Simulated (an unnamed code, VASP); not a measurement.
One calculation of TaBe, two programs

```
CELL_PARAMETERS angstrom
2.99595 0.00000 0.00000
0.00000 2.99595 0.00000
0.00000 0.00000 2.99595
ATOMIC_POSITIONS crystal
Ta 0.00000 0.00000 0.00000
Be 0.50000 0.50000 0.50000
```

Alike in both runs: functional PBE; k mesh 6 × 6 × 6; occupations gaussian, width 0.1 eV; no spin polarisation.

The unnamed code relaxed the structure, and its values are those at the end. VASP's run is a single point on that final structure, the one shown.

|  | VASP | unnamed code |
| --- | --- | --- |
| version | VASP 6.6.1 | unnamed code |
| potentials or method | VASP PAW PBE potentials, release 64 (Ta_pv, Be) | scalar-relativistic, plane waves, PAW |
| plane-wave cutoff (eV) | 520 | 420 |
| valence electrons in the cell | 13 | 15 |

The unnamed code gave:

```
gap on the k mesh at the Fermi level (eV) : none
pressure (GPa)                            : 0.1
```

Q: Estimate VASP's values.

A: gap on the k mesh at the Fermi level (eV): none; pressure (GPa): 0.3.

A gap of «none» marks a metal or a gap that the smearing closes. With one functional, cell and mesh, what is left measures potentials, basis and numerics. VASP's potentials hold 13 valence electrons a cell and the unnamed code's 15, so a difference there can come from the potentials and not from the codes.

Spin-orbit coupling is off throughout.

Cost of the runs:

|  | unnamed code | VASP |
| --- | --- | --- |
| wall time | 2.8 s | not given |
| run on | 1 thread | 1 core |
| processor | Arm Neoverse V2 | virtual AMD Turin |
| launch command | `dft run input.yaml --threads 1 --pin off --max-ram 2560MiB --backend cpu --events-out ev --progress --plain --runs-dir out` | `mpirun -np 1 vasp_std > vasp.out` |

Each time is that of a single run on a host shared with other jobs, which can slow it. The unnamed code's time covers its whole relaxation, of 5 steps. The unnamed code was a development build. These times show the scale of the cost.
